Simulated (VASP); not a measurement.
**NaAl2Rh: single point with PBE**

NaAl2Rh:

```
Na Al Rh
1.0
    -2.17349    2.17349    4.34698
     2.17349   -2.17349    4.34698
     2.17349    2.17349   -4.34698
Na Al Rh
1 2 1
Direct
  0.00000 0.00000 0.00000
  0.75000 0.25000 0.50000
  0.25000 0.75000 0.50000
  0.50000 0.50000 0.00000
```

```json
{
  "Program": "VASP 6.6.1",
  "Task": "single point",
  "Functional": "PBE",
  "Potentials or basis": "VASP PAW PBE potentials, release 64 (Na_pv, Al, Rh_pv)",
  "Cutoff": "500 eV",
  "k mesh": "6 × 6 × 6",
  "Occupations": "gaussian, width 0.1 eV",
  "Spin": "no spin polarisation"
}
```

```json
{"Pressure": "-13.2 GPa", "Band gap on the k mesh": "zero (bands 14 and 15 overlap by 1.39 eV)"}
```

Stress tensor (GPa, compression positive):
```
-11.64   0.00   0.00
  0.00 -11.64   0.00
  0.00   0.00 -16.19
```

Levels at points of the mesh, in eV from the Fermi level:
```
           k point  band 12  band 13  band 14  band 15  band 16  band 17
(0.00, 0.00, 0.00)    -1.11     0.07     0.40     1.91     1.91     2.90
(0.50, 0.00, 0.00)    -1.26    -0.80    -0.37     1.19     1.60     2.98
(0.50, 0.50, 0.00)    -1.53    -0.88    -0.63    -0.59     0.33     2.10
(0.50, 0.50, 0.50)    -1.44    -1.05    -0.35    -0.35     1.53     3.18
```

Run time: 58 s on 1 thread of Intel Xeon 8481C (shared host), peak memory 0.26 GiB.

Caveat: the cell stands under tension.
